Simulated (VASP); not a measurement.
A run of VASP 6.6.1:

File INCAR:

```
PREC = Accurate
ENCUT = 520
EDIFF = 1E-7
ISMEAR = -1
SIGMA = 0.05
LREAL = Auto
LASPH = T
NELM = 100
ALGO = Normal
ISIF = 2
LWAVE = F
LCHARG = F
GGA = PE
NBANDS = 56
```

File KPOINTS:

```
regular mesh
0
Gamma
  2 2 2
```

File POSCAR:

```
Li3Ga4H16
1.0
   -6.4247040000      0.0000000000      0.0000000000
    0.0000000000     -6.9288670000      0.0000000000
    0.0000000000      0.0000000000      6.0896900000
Li Ga H
3 4 16
Direct
   -0.0479555167      0.6153386982      0.7380671266
    0.5767269589      0.0739947815      0.6628744649
    0.5442585370      0.8285337271      0.2412438072
    0.0021012641      0.1986327635      0.6846818147
    0.0333556223      0.8366735860      0.2622136759
    0.4498573008      0.6990753322      0.7922734983
    0.5186075499      0.2694379904      0.2599475507
   -0.1194918863      0.4040343104      0.6666184978
   -0.0388500389      0.7492999938      0.5045741245
   -0.0639562539      0.3979727133      1.3371123982
   -0.0694818003      0.6323977643      0.1181505134
    0.5987668848      0.5937334343      0.9610669837
    0.2987997579      0.3408493770      0.2991121059
   -0.0649368438      0.3098630700      0.3833200048
    0.2631093977      0.5660377086      0.7007417455
    0.5220940918      0.7683218627      0.5470721827
    0.6580069681      0.2205555396      0.4603846830
    0.3913643337      0.9037408280      0.9020492012
    0.5626251420      0.1204092964      0.0619407556
    0.2190606758      0.2059932742      0.5717368208
    0.2509998904      0.9370363149      0.3064688022
    0.8374704889      0.9482647019      0.1668065205
    0.9796871576      0.0216629934      0.8161170766
```

Potentials or basis: VASP PAW PBE potentials, release 64 (Li_sv, Ga_d, H).

Command:

```bash
$ cat potpaw_PBE.64/Li_sv/POTCAR potpaw_PBE.64/Ga_d/POTCAR potpaw_PBE.64/H/POTCAR > POTCAR
$ mpirun -np 1 vasp_std > vasp.out
```

Hardware: 1 thread of AMD EPYC 9R45 96-Core Processor (Zen 5), on a shared host.

Task: How long does it take, and how much memory?

Result: Run time: 2.2 min on 1 thread of AMD EPYC 9R45 96-Core Processor (Zen 5) (shared host), peak memory 0.35 GiB. Counts: scf iterations 17, k points 8.
